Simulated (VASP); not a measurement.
A run of VASP 6.6.1 is set up as follows.

INCAR

```
PREC = Accurate
ENCUT = 400
EDIFF = 1E-6
ISMEAR = -1
SIGMA = 0.0888
LREAL = Auto
LASPH = True
NELM = 120
ALGO = Normal
ISIF = 2
LWAVE = False
LCHARG = False
GGA = PE
NBANDS = 122
ISYM = -1
GGA_COMPAT = False
```

File KPOINTS:

```
explicit points
1
Reciprocal
  0.25000000   0.25000000   0.25000000 1
```

The input POSCAR:

```
FeCo2
1.0
    6.6850240000      0.0065990000     -0.1964700000
    0.0065990000      6.2934100000      0.0200570000
   -0.1964700000      0.0200570000      6.4451540000
Co Fe
16 8
Direct
    0.4754318275      0.4835849940      0.1820804944
    0.5901183576      0.3205384479      0.5028636265
    0.8962125157      0.2601629602      0.3188272591
    0.8441196088      0.8982815089      0.4545457482
    0.3084612069      0.8234460192      0.2914719364
    0.4829403914      0.6730038700      0.8543047785
    0.6259532191      0.1751010072      0.9851874801
    0.8289187224      0.1647516193      0.7124433703
    0.5866785420      0.6882470191      0.4979227126
    0.9796205975      0.9963067885      0.1407178375
    0.2696257007      0.0488516708      0.9523929984
    0.1735585633      0.6872294074      1.0020572496
    0.7326553189      0.4809733001      0.8168236025
    0.4757734529      0.0170479963      0.6195014547
    0.8487124194      0.6297089271      0.1620824665
    0.1775098462      0.8131231915      0.6467062769
    0.6500985277      0.8598731595      0.1297631339
    0.2996433948      0.4564626533      0.6972641253
    0.9144798930      0.5585929508      0.5652831826
    0.0432710147      0.3443830746      0.9934970002
    0.1339068601      0.1788664287      0.6224050126
    0.1827175454      0.5074083832      0.3738971057
    0.8739646054      0.8069177352      0.8274200239
    0.3232077356      0.1865716574      0.3011027442
```

Potentials or basis: VASP PAW PBE potentials, release 64 (Co, Fe).

Run with:

```bash
$ cat potpaw_PBE.64/Co/POTCAR potpaw_PBE.64/Fe/POTCAR > POTCAR
$ mpirun -np 1 vasp_std > vasp.out
```

(1) Estimate the pressure.

(2) What does it give for the largest force?

Results:

(1) -1.9 GPa.

(2) 3.778 eV/Å.

Caveat: the atoms stand as in a frame of molecular dynamics; the run has no spin polarisation.

Timing: the PBE single point behind this (24 atoms in its input) took 2.3 min of wall time on one MPI rank of Intel Xeon 6975P-C (Granite Rapids). The host was shared, so the time is rough.
